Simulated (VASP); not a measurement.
Runs of VASP 6.6.1 on WSe2. The structure is that of space group P-6m2 (No. 187), or close to it. The cells are those of the table. 

| cell | gap on the mesh (eV) | largest force (eV/Å) |
| --- | --- | --- |
| a = 3.270, b = 3.197, c = 16.661 Å, angles 90.0, 90.0, 120.8°, 3 atoms | 1.67 | 0.44 |
| a = 3.270, b = 3.173, c = 16.661 Å, angles 90.0, 90.0, 121.0°, 3 atoms | (a) | 0.59 |
| a = 3.270, b = 3.221, c = 16.661 Å, angles 90.0, 90.0, 120.5°, 3 atoms | 1.67 | 0.31 |
| a = 3.270, b = 3.246, c = 16.661 Å, angles 90.0, 90.0, 120.2°, 3 atoms | 1.68 | 0.18 |

Alike in all rows: task single point; level PBEsol; potentials or basis VASP PAW PBE potentials, release 64 (W_sv, Se); no spin polarisation; k mesh 12 × 12 × 2; cutoff (eV) 520; smearing gaussian 0.05 eV.

Task: Estimate the missing entries.

Result: (a) 1.66.

Caveats: there is no dipole correction, which matters where the two faces differ; the PAW data sets were made with another functional, which shifts forces and pressure a little; spin-orbit coupling is left out, which moves the levels of the heavy elements.

A k mesh can miss the band edges, and the runs leave out spin-orbit coupling on Se, W.

Time and hardware: 4 timed runs behind this (PBEsol single point; inputs of 3 atoms) needed 9 to 9.9 min of wall time each, on one MPI rank of Intel Xeon 8259CL. Launch command: `mpirun -np 1 vasp_std > vasp.out`. The hosts were shared with other jobs.
